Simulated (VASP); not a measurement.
A run of VASP 6.6.1 is set up as follows.

File INCAR:

```
SYSTEM = Li2S
PREC = Accurate ; ENCUT = 750
EDIFF = 1E-6 ; ISMEAR = 0
SIGMA = 0.02 ; LREAL = .FALSE.
LASPH = .TRUE. ; NELM = 120
ALGO = Normal ; ISIF = 2
LWAVE = .FALSE. ; LCHARG = .TRUE.
GGA = PE ; IVDW = 12
LELF = .TRUE. ; LVHAR = .TRUE.
NBANDS = 13 ; GGA_COMPAT = .FALSE.
```

The input KPOINTS:

```
Automatic mesh
0
G
  8 8 8
  0 0 0
```

POSCAR

```
Li2S
1.0
    0.0000000000      2.7846933097      2.7846933097
    2.7846933097      0.0000000000      2.7846933097
    2.7846933097      2.7846933097      0.0000000000
Li S
2 1
Direct
    0.7500000000      0.7500000000      0.7500000000
    0.2500000000      0.2500000000      0.2500000000
    0.0000000000      0.0000000000      0.0000000000
```

Potentials or basis: VASP PAW PBE potentials, release 64 (Li_sv, S).

Launch:

```sh
$ cat potpaw_PBE.64/Li_sv/POTCAR potpaw_PBE.64/S/POTCAR > POTCAR
$ mpirun -np 1 vasp_std > vasp.out
```

Q: Predict the pressure.

A: -0.1 GPa.

Q: Predict the dispersion energy per atom.

A: -0.283 eV.

The PBE+D3(BJ) single point behind this (3 atoms in its input) needed 28 s of wall time on one MPI rank of Intel Xeon Platinum 8375C (Ice Lake). The host was shared with other jobs, which can slow a run.
